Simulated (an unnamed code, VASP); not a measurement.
**Bi2Te3 in VASP and in the unnamed code**

```xyz
5
Lattice="2.1957 1.2677 10.4013 -2.1957 1.2677 10.4013 0.0000 -2.5354 10.4013" Properties=species:S:1:pos:R:3 pbc="T T T"
Bi    0.0000    0.0000   12.4357
Bi    0.0000    0.0000   18.7681
Te    0.0000    0.0000    6.6527
Te    0.0000    0.0000   24.5512
Te    0.0000    0.0000    0.0000
```

Change from the starting cell: uniaxial_z strain -0.5%.

Alike in both runs: task single point; functional PBE; k mesh 8 × 8 × 8; occupations fermi-dirac, width 0.02 eV; no spin polarisation.

|  | VASP | unnamed code |
| --- | --- | --- |
| version | VASP 6.6.1 | unnamed code |
| potentials or method | VASP PAW PBE potentials, release 64 (Bi_d, Te) | plane waves, PAW |
| plane-wave cutoff (eV) | 520 | 420 |
| valence electrons in the cell | 48 | 78 |

|  | VASP | unnamed code | unnamed code less VASP |
| --- | --- | --- | --- |
| pressure (GPa) | 1.7 | 1.7 | +0.01 |
| traceless stress, the component that is largest in VASP (GPa) | -0.08 | -0.09 | -0.005 |
| rms of the force components (eV/Å) | 0.070 | 0.065 | -0.0051 |

Atom by atom the forces differ by 0.005 eV/Å (rms over components). VASP's potentials hold 48 valence electrons a cell and the unnamed code's 78, so a difference there can come from the potentials and not from the codes.

Neither program's run includes spin-orbit coupling.

Cost of the runs:

|  | VASP | unnamed code |
| --- | --- | --- |
| wall time | not given | 8 s |
| run on | 1 core | 4 threads |
| processor | virtual AMD Turin | Arm Neoverse V2 |
| launch command | `mpirun -np 1 vasp_std > vasp.out` | `dft run input.yaml --threads 4 --pin off --max-ram 4608MiB --backend cpu --events-out ev --progress --plain --runs-dir out` |

Each run was timed once on a shared host, so it is rough. A time includes anything else that the run computed. The unnamed code was a development build.
